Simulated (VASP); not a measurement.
Set up this calculation in VASP 6.6.1, as the native input.

| Property | Result |
| --- | --- |
| Task | single point |
| Functional | PBE |
| Potentials or basis | VASP PAW PBE potentials, release 64 (Cr_pv, Ga_d, Pd) |
| Cutoff | 520 eV |
| k mesh | 8 × 8 × 8 |
| Occupations | gaussian, width 0.1 eV |
| Spin | no spin polarisation |
| Dipole correction | no |
| Further INCAR settings | ALGO = Fast; EDIFF = 1e-06; NBANDS = 36 |

The structure of CrGaPd3 lies in POSCAR:

```
CrGaPd3
1.0
    4.5912053381      0.0000000000      0.0000000000
    0.0000000000      4.5912053381      0.0000000000
    0.0000000000      0.0000000000      4.5912053381
Cr Ga Pd
1 1 3
Direct
    0.5000000000      0.5000000000      0.5000000000
    0.0000000000      0.0000000000      0.0000000000
    0.0000000000      0.5000000000      0.5000000000
    0.5000000000      0.0000000000      0.5000000000
    0.5000000000      0.5000000000      0.0000000000
```

These files were run (other wordings do the same):

INCAR

```
PREC = Accurate
ENCUT = 520
EDIFF = 1E-6
ISMEAR = 0
SIGMA = 0.1
LREAL = F
LASPH = T
NELM = 100
ALGO = Fast
ISIF = 2
LWAVE = F
LCHARG = F
GGA = PE
NBANDS = 36
```

KPOINTS

```
regular mesh
0
Gamma
  8 8 8
```

Potentials or basis: VASP PAW PBE potentials, release 64 (Cr_pv, Ga_d, Pd).

Command:

```console
$ cat potpaw_PBE.64/Cr_pv/POTCAR potpaw_PBE.64/Ga_d/POTCAR potpaw_PBE.64/Pd/POTCAR > POTCAR
$ mpirun -np 1 vasp_std > vasp.out
```

Results of the run:

| Property | Result |
| --- | --- |
| Pressure | 0.0 GPa |
| Band gap on the k mesh | zero (an odd number of electrons rules out a gap without spin polarisation) |

Caveat: the run has no spin polarisation.

Run time: 78 s on 1 thread of AMD EPYC 9R45 (Zen 5), with other jobs on the host, peak memory 0.25 GiB.
